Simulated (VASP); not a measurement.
# Cr (I4_1/amd) in VASP: further runs

Runs on Cr. Level: PBEsol. Tasks: single point, relaxation of cell and atoms.

Everything below comes from runs of VASP 6.6.1. Logs are shortened: lines on timing, memory, paths and dates and some standing lists are left out, and cuts for length are marked.

## Step 1: The cell of the first run

The structure is tetragonal, space group I4_1/amd (No. 141). Conventional cell: a = 4.436 Å, b = 4.436 Å, c = 2.413 Å, α = 90.00°, β = 90.00°, γ = 90.00°. Within 3.0 Å of Cr (site symmetry -4m2) lie 10 Cr at 2.30 to 2.86 Å.

## Step 2: Single point, PBEsol

INCAR

```
SYSTEM = Cr
PREC = Accurate
ENCUT = 520
EDIFF = 1E-6
ISMEAR = 0
SIGMA = 0.1
LREAL = .False.
LASPH = .True.
NELM = 60
ALGO = Fast
ISIF = 2
LWAVE = .False.
LCHARG = .False.
GGA = PS
NBANDS = 19
```

KPOINTS

```
regular mesh
0
Gamma
  8 8 8
  0 0 0
```

POSCAR

```
Cr
1.0
   -2.2179911036      2.2179911036      1.2064254753
    2.2179911036     -2.2179911036      1.2064254753
    2.2179911036      2.2179911036     -1.2064254753
Cr
2
Direct
    0.0000000000      0.0000000000      0.0000000000
    0.7500000000      0.2500000000      0.5000000000
```

Potentials or basis: VASP PAW PBE potentials, release 64 (Cr_pv).

Started as:

```sh
cat potpaw_PBE.64/Cr_pv/POTCAR > POTCAR
mpirun -np 1 vasp_std > vasp.out
```

OUTCAR:

```text
SYSTEM = Cr
   PREC = Accurate
   ENCUT = 520
   EDIFF = 1E-6
   ISMEAR = 0
   LREAL = .False.
   LASPH = .True.
   NELM = 60
   ISIF = 2
   GGA = PS

 ion  position               nearest neighbor table
   1  0.000  0.000  0.000-   2 2.30   2 2.30   2 2.30   2 2.30   2 2.86   2 2.86   2 2.86   2 2.86

   2  0.750  0.250  0.500-   1 2.30   1 2.30   1 2.30   1 2.30   1 2.86   1 2.86   1 2.86   1 2.86

  LATTYP: Found a body centered tetragonal cell.
 ALAT       =     4.4359822072
 C/A-ratio  =     0.5439271029

  Lattice vectors:

 A1 = (  -2.2179911036,   2.2179911036,   1.2064254753)
 A2 = (   2.2179911036,  -2.2179911036,   1.2064254753)
 A3 = (   2.2179911036,   2.2179911036,  -1.2064254753)

Analysis of symmetry for initial positions (statically):
=====================================================================
 Subroutine PRICEL returns:
 Original cell was already a primitive cell.

 Routine SETGRP: Setting up the symmetry group for a
 body centered tetragonal supercell.

 Subroutine GETGRP returns: Found 16 space group operations
 (whereof  8 operations were pure point group operations)
 out of a pool of 16 trial point group operations.

The static configuration has the point symmetry D_2d.
 The point group associated with its full space group is D_4h.

Analysis of symmetry for dynamics (positions and initial velocities):
=====================================================================
 Subroutine PRICEL returns:
 Original cell was already a primitive cell.

 Routine SETGRP: Setting up the symmetry group for a
 body centered tetragonal supercell.

 Subroutine GETGRP returns: Found 16 space group operations
 (whereof  8 operations were pure point group operations)
 out of a pool of 16 trial point group operations.

The dynamic configuration has the point symmetry D_2d.
 The point group associated with its full space group is D_4h.

 Subroutine INISYM returns: Found 16 space group operations
 (whereof  8 operations are pure point group operations),
 and found     1 'primitive' translations

----------------------------------------------------------------------------------------

                                     Primitive cell

  volume of cell :      23.7400

  direct lattice vectors                    reciprocal lattice vectors
[... 84 lines left out ...]
   LASPH  =      T    aspherical Exc in radial PAW
   ENCUT  =  520.0 eV  38.22 Ry    6.18 a.u.   6.25  6.25  6.25*2*pi/ulx,y,z
   NELM   =     60;   NELMIN=  2; NELMDL= -5     # of ELM steps
   EDIFF  = 0.1E-05   stopping-criterion for ELM
   LREAL  =      F    real-space projection
   EDIFFG = 0.1E-04   stopping-criterion for IOM
   NSW    =      0    number of steps for IOM
   IBRION =     -1    ionic relax: 0-MD 1-quasi-New 2-CG
   NFREE  =      0    steps in history (QN), initial steepest desc. (CG)
   ISIF   =      2    stress and relaxation
   ISYM   =      2    0-nonsym 1-usesym 2-fastsym
   POTIM  = 0.5000    time-step for ionic-motion
   TEBEG  =    0.0;   TEEND  =   0.0 temperature during run
   PSTRESS=    0.0 pullay stress
   NELECT =      24.0000    total number of electrons
   NUPDOWN=      -1.0000    fix difference up-down
   EMIN   =  10.00;   EMAX   =-10.00  energy-range for DOS
   EFERMI =   0.00;   METHOD = LEGACY
   ISMEAR =     0;   SIGMA  =   0.10  broadening in eV -4-tet -1-fermi 0-gaus
   EFERMI_NEDOS =   21; number of points for ismear=-14 and -15
   IALGO  =     68    algorithm
   IMIX   =      4    mixing-type and parameters
     AMIX     =   0.40;   BMIX     =  1.00
     AMIX_MAG =   1.60;   BMIX_MAG =  1.00
  volume/ion in A,a.u.               =      11.87        80.10
  Fermi-wavevector in a.u.,A,eV,Ry     =   1.643054  3.104922 36.730655  2.699627
  Thomas-Fermi vector in A             =   2.733253
   LORBIT       =      0    0 simple, 1 ext, 2 COOP (PROOUT), +10 PAW based schemes
   GGA     = PS    functional components
   LHFCALC =     F    Hartree Fock is set to
   AEXX    =    0.0000 exact exchange contribution
   IVDW    =     0    specifies the selected vdW correction
   LEPSILON=     F    determine dielectric tensor
   LRPA    =     F    only Hartree local field effects (RPA)
 non-spin polarized calculation
 RMM-DIIS sequential band-by-band and
 Gauss-broadening in eV      SIGMA  =   0.10
  energy-cutoff  :      520.00
  volume of cell :       23.74
 maximum number of plane-waves:       660
 NGX is ok and might be reduce to    28
   NGX = 13   NGY = 13   NGZ = 13

 number of electron      23.9999997 magnetization

 Free energy of the ion-electron system (eV)
  ---------------------------------------------------
  ext. energy  EPLUGINS =         0.00000000
  ---------------------------------------------------
  free energy    TOTEN  =       -18.96103698 eV

  energy without entropy =      -18.94795792  energy(sigma->0) =      -18.95449745

 E-fermi :  10.5851     XC(G=0): -13.5848

 val. band max:       10.5734682613   @ k =  -0.3750   0.2500  -0.0000
 cond. band min:      10.5884378904   @ k =   0.3750   0.2500   0.0000
 fundamental gap:      0.0149696292
 Fermi energy:        10.5850808248

 k-point     1 :       0.0000    0.0000    0.0000
  band No.  band energies     occupation
      1     -32.7624      2.00000
      2     -32.7624      2.00000
      3     -31.8662      2.00000
      4     -31.8536      2.00000
      5     -31.7742      2.00000
      6     -31.7742      2.00000
[... 505 lines left out ...]
      6     -31.8301      2.00000
[... 11 lines left out ...]
     18      17.7790      0.00000
     19      19.4796      0.00000

 [... further k-points ...]

------------------------ aborting loop because EDIFF is reached ----------------------------------------

  FORCE on cell =-STRESS in cart. coord.  units (eV):
  Direction    XX          YY          ZZ          XY          YZ          ZX
  --------------------------------------------------------------------------------------
  -------------------------------------------------------------------------------------
  Total       -0.0500182     -0.0500182     -0.0145099      0.0000000      0.0000000      0.0000000
  in kB       -3.3756576     -3.3756576     -0.9792511      0.0000000      0.0000000      0.0000000
  external PRESSURE =      -2.5768554 kB  Pullay stress =       0.0000000 kB

 VOLUME and BASIS-vectors are now :
 -----------------------------------------------------------------------------
  energy-cutoff  :      520.00
  volume of cell :       23.74
      direct lattice vectors                 reciprocal lattice vectors
    -2.217991104  2.217991104  1.206425475     0.000000000  0.225429218  0.414447482
     2.217991104 -2.217991104  1.206425475     0.225429218  0.000000000  0.414447482
     2.217991104  2.217991104 -1.206425475     0.225429218  0.225429218  0.000000000

 POSITION                                       TOTAL-FORCE (eV/Angst)
 -----------------------------------------------------------------------------------
      0.00000      0.00000      0.00000        -0.000000      0.000000      0.000000
      0.00000      2.21799      0.60321         0.000000     -0.000000     -0.000000
 -----------------------------------------------------------------------------------
    total drift:                               -0.000000      0.000000      0.000000

  FREE ENERGIE OF THE ION-ELECTRON SYSTEM (eV)
  ---------------------------------------------------
  free  energy   TOTEN  =       -18.9610369813 eV

  energy  without entropy=      -18.9479579199  energy(sigma->0) =      -18.95449745
```

OSZICAR:

```text
N       E                     dE             d eps       ncg     rms          rms(c)
DAV:   1     0.245224840499E+03    0.24522E+03   -0.13952E+04  2242   0.155E+03
DAV:   2    -0.129744979208E+02   -0.25820E+03   -0.25276E+03  2260   0.441E+02
DAV:   3    -0.214181341868E+02   -0.84436E+01   -0.83062E+01  2341   0.953E+01
DAV:   4    -0.215546009490E+02   -0.13647E+00   -0.13627E+00  3022   0.111E+01
DAV:   5    -0.215574844157E+02   -0.28835E-02   -0.28824E-02  2620   0.137E+00    0.175E+01
RMM:   6    -0.189623131053E+02    0.25952E+01   -0.10527E+01  2291   0.326E+01    0.217E+00
RMM:   7    -0.189724645180E+02   -0.10151E-01   -0.50153E-01  2344   0.536E+00    0.123E+00
RMM:   8    -0.189607353416E+02    0.11729E-01   -0.33589E-02  2482   0.156E+00    0.299E-01
RMM:   9    -0.189607729151E+02   -0.37573E-04   -0.76197E-03  2667   0.881E-01    0.105E-01
RMM:  10    -0.189609374295E+02   -0.16451E-03   -0.26562E-03  2859   0.469E-01    0.682E-02
RMM:  11    -0.189610093821E+02   -0.71953E-04   -0.10041E-03  3523   0.259E-01    0.341E-02
RMM:  12    -0.189610276858E+02   -0.18304E-04   -0.21018E-04  3105   0.712E-02    0.120E-02
RMM:  13    -0.189610334548E+02   -0.57690E-05   -0.66724E-05  2994   0.382E-02    0.750E-03
RMM:  14    -0.189610357667E+02   -0.23119E-05   -0.20386E-05  2904   0.175E-02    0.225E-02
RMM:  15    -0.189610369291E+02   -0.11624E-05   -0.35061E-06  2200   0.776E-03    0.158E-02
RMM:  16    -0.189610369813E+02   -0.52195E-07   -0.86863E-07  1732   0.432E-03
   1 F= -.18961037E+02 E0= -.18954497E+02  d E =-.130791E-01
```

stdout:

```text
POSCAR found type information on POSCAR Cr
 POSCAR found :  1 types and       2 ions
 scaLAPACK will be used
 -----------------------------------------------------------------------------
|                                                                             |
|                                                                             |
|     You enforced a specific xc type in the INCAR file but a different       |
|     I HOPE YOU KNOW WHAT YOU ARE DOING!                                     |
|                                                                             |
 -----------------------------------------------------------------------------

 LDA part: xc-table for (Slater+PW92), standard interpolation
 POSCAR, INCAR and KPOINTS ok, starting setup
 FFT: planning ... GRIDC
 FFT: planning ... GRID_SOFT
 FFT: planning ... GRID
 WAVECAR not read
 entering main loop
```

It took 27 s on 1 thread of Intel Xeon 6975P-C (Granite Rapids), shared host; peak memory 0.15 GiB.

Results:

| Quantity | Value |
| --- | --- |
| Free energy | -18.9610 eV |
| Pressure | -0.3 GPa |
| Band gap on the k mesh | zero (bands 12 and 13 overlap by 1.41 eV) |

Stress tensor (GPa, compression positive):
```
-0.34  0.00  0.00
 0.00 -0.34  0.00
 0.00  0.00 -0.10
```

Caveat: the k points lie up to 0.37 Å⁻¹ apart, too coarse for converged energies and pressures of a metal; the PAW data sets were made with another functional, which shifts forces and pressure a little; the run has no spin polarisation. Spin polarisation is off, so any magnetic state and its effect on volume and gap are missing.

## Step 3: Relaxation of cell and atoms, PBEsol

This run uses another cell than the first one, of 13.43 Å³/atom.

INCAR

```
PREC = Accurate
ENCUT = 600
EDIFF = 1E-7
ISMEAR = 0
SIGMA = 0.1
LREAL = F
LASPH = T
NELM = 60
ALGO = Normal
ISIF = 3
LWAVE = F
LCHARG = F
GGA = PS
IBRION = 2
NSW = 90
EDIFFG = -0.04
```

KPOINTS

```
regular mesh
0
Gamma
  8 8 8
```

POSCAR

```
Cr
1.0
   -2.3090310874      2.3090310874      1.2596190817
    2.3090310874     -2.3090310874      1.2596190817
    2.3090310874      2.3090310874     -1.2596190817
Cr
2
Direct
    0.0000000000      0.0000000000      0.0000000000
    0.7500000000      0.2500000000      0.5000000000
```

Potentials or basis: VASP PAW PBE potentials, release 64 (Cr_pv).

Started as:

```sh
cat potpaw_PBE.64/Cr_pv/POTCAR > POTCAR
mpirun -np 1 vasp_std > vasp.out
```

Wall time 53 s (1 thread of Intel Xeon 6975P-C (Granite Rapids), shared host); peak memory 0.18 GiB.

The run converged. Its results:

```
Free energy                           : -18.9640 eV
Relaxed volume                        : 11.86 Å³/atom
Relaxed cell                          : a = 3.357 Å, b = 3.357 Å, c = 3.357 Å, α = 97.45°, β = 97.45°, γ = 137.78°
Space group after relaxing (to 0.1 Å) : I4_1/amd (No. 141)
Energy gained by relaxing             : 121.2 meV/atom
Ionic steps                           : 4
Pressure after relaxing               : -0.2 GPa
Band gap on the k mesh                : zero (bands 12 and 13 overlap by 1.37 eV)
```

Stress tensor (GPa, compression positive):
```
-0.08  0.00  0.00
 0.00 -0.08  0.00
 0.00  0.00 -0.40
```

The path:
| step | energy change (eV) | largest force (eV/Å) | pressure (GPa) | volume (Å³) |
| --- | --- | --- | --- | --- |
| 1 | 0.0000 | 0.0000 | -22.05 | 26.86 |
| 2 | 0.2151 | 0.0000 | 49.09 | 20.30 |
| 3 | -0.2421 | 0.0000 | -1.07 | 23.82 |
| 4 | -0.2425 | 0.0000 | -0.19 | 23.72 |

Final structure:
```
Cr
1.0
    -2.21470    2.21470    1.20919
     2.21470   -2.21470    1.20919
     2.21470    2.21470   -1.20919
Cr
2
Direct
  0.00000 0.00000 0.00000
  0.75000 0.25000 0.50000
```

Levels at points of the mesh, in eV from the Fermi level:
```tsv
k point	band 8	band 9	band 10	band 11	band 12	band 13	band 14	band 15	band 16
(0.00, 0.00, 0.00)	-4.80	-2.91	-2.43	-1.81	1.03	1.03	1.07	1.07	2.64
(0.50, 0.00, 0.00)	-4.01	-2.70	-1.88	-0.44	-0.22	0.10	1.20	2.17	2.21
(0.50, 0.50, 0.00)	-4.51	-2.34	-2.34	-1.11	-1.11	0.68	0.68	1.76	1.76
(0.50, 0.50, 0.50)	-3.69	-1.77	-1.77	-0.39	-0.39	0.57	0.57	1.32	1.32
```

Caveat: the PAW data sets were made with another functional, which shifts forces and pressure a little; the run has no spin polarisation. Spin polarisation is off, so any magnetic state and its effect on volume and gap are missing.

(Part 1 of 2 ends here.)

The gap in the log of VASP goes by the Fermi energy; the results here count the filled bands.